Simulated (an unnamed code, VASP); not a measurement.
Two plane-wave programs on CaF2

The input INCAR:

```
SYSTEM = CaF2
PREC     = Accurate       ! precision mode
ENCUT    = 600            ! plane-wave cutoff, eV
EDIFF    = 1E-6           ! SCF threshold, eV
ISMEAR   = 0              ! smearing method
SIGMA    = 0.01           ! smearing width, eV
LREAL    = .False.        ! projectors in reciprocal space
LASPH    = .True.         ! aspherical terms in the spheres
NELM     = 120            ! most SCF steps
ALGO     = Normal         ! electronic algorithm
ISIF     = 2              ! what is computed and relaxed
LWAVE    = .False.        ! write WAVECAR
LCHARG   = .False.        ! write CHGCAR
GGA      = PE             ! functional
NBANDS   = 19             ! bands
GGA_COMPAT= .False.
```

File KPOINTS:

```
regular mesh
0
Gamma
  4 4 5
  0 0 0
```

The input POSCAR:

```
CaF2
1.0
    3.7495730000      0.0000000000      0.0000000000
    0.0000000000      3.7495730000      0.0000000000
    0.0000000000      0.0000000000      3.0228940000
Ca F
1 2
Direct
    0.0000000000      0.0000000000      0.5000000000
    0.0000000000      0.5000000000      0.0000000000
    0.5000000000      0.0000000000      0.0000000000
```

Input for the unnamed code:

```yaml
crystal:
  lattice:
    - [3.749573, 0.0, 0.0]
    - [0.0, 3.749573, 0.0]
    - [0.0, 0.0, 3.022894]
  atoms:
    - { symbol: Ca, position: [0.0, 0.0, 0.5] }
    - { symbol: F, position: [0.0, 0.5, 0.0] }
    - { symbol: F, position: [0.5, 0.0, 0.0] }
basis:
  ecutwfc: 450.0
kpoints:
  mp_grid:
    grid: [4, 4, 5]
hamiltonian:
  xc: pbe
scf:
  occupations:
    method: fixed
output:
  forces: true
  stress: true
```

Alike in both runs: task single point; functional PBE; k mesh 4 × 4 × 5; no spin polarisation.

|  | VASP | unnamed code |
| --- | --- | --- |
| version | VASP 6.6.1 | unnamed code |
| potentials or method | VASP PAW PBE potentials, release 64 (Ca_sv, F), cutoff 600 eV | plane waves, PAW |
| occupations | gaussian, width 0.01 eV | fixed |
| valence electrons in the cell | 24 | 24 |

```tsv
	VASP	unnamed code	unnamed code less VASP
pressure (GPa)	-0.1	-0.2	-0.11
traceless stress, the component that is largest in VASP (GPa)	0.03	-0.08	-0.114
```

How long it took:

|  | unnamed code | VASP |
| --- | --- | --- |
| wall time | 0.38 s | not given |
| run on | 1 thread | 1 core |
| processor | Intel Xeon 6975P-C (Granite Rapids) | Intel Xeon 6975P-C |
| launch command | not recorded | `mpirun -np 1 vasp_std > vasp.out` |

Each run was timed once on a host shared with other jobs, which can slow it. A run may also have computed things that aren't shown. The unnamed code was a development build.
